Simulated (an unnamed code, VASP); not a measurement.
**Two plane-wave programs on Ti2C**

```xyz
3
Lattice="1.4761 0.8901 4.8379 -1.5717 0.9006 4.8666 -0.0386 -1.7869 4.8515" Properties=species:S:1:pos:R:3 pbc="T T T"
Ti   -0.0128   -0.0336    3.6299
Ti   -0.0964   -0.0006   10.9677
C    -0.0583    0.0235    7.3553
```

Change from the starting cell: kmesh displaced: [6, 6, 6] Gamma-centred.

Alike in both runs: task single point; functional r2SCAN; k mesh 6 × 6 × 6; occupations gaussian, width 0.1 eV; no spin polarisation.

```csv
,VASP,unnamed code
version,VASP 6.6.1,unnamed code
potentials or method,"VASP PAW PBE potentials, release 64 (Ti_sv, C)","scalar-relativistic, plane waves, PAW"
plane-wave cutoff (eV),520,500
valence electrons in the cell,28,28
```

```tsv
	VASP	unnamed code	unnamed code less VASP
gap on the k mesh at the Fermi level (eV)	none	none	-
pressure (GPa)	-2.3	-3.1	-0.72
traceless stress, the component that is largest in VASP (GPa)	3.68	3.64	-0.037
rms of the force components (eV/Å)	0.487	0.508	+0.0213
```

VASP's potentials were made for PBE, not for r2SCAN. Atom by atom the forces differ by 0.036 eV/Å (rms over components). A gap of «none» marks a metal or a gap that the smearing closes.

The k mesh is coarse, so the values compare programs but aren't converged.

Run times:

- unnamed code: 17 s of wall time on 1 thread of an Arm Neoverse V1, started by `dft run input.yaml --threads 1 --pin off --max-ram 2560MiB --backend cpu --events-out ev --progress --plain --runs-dir out`.

Each run was timed once on a host shared with other jobs, which can slow it. A time includes anything else that the run computed. The unnamed code was a development build.
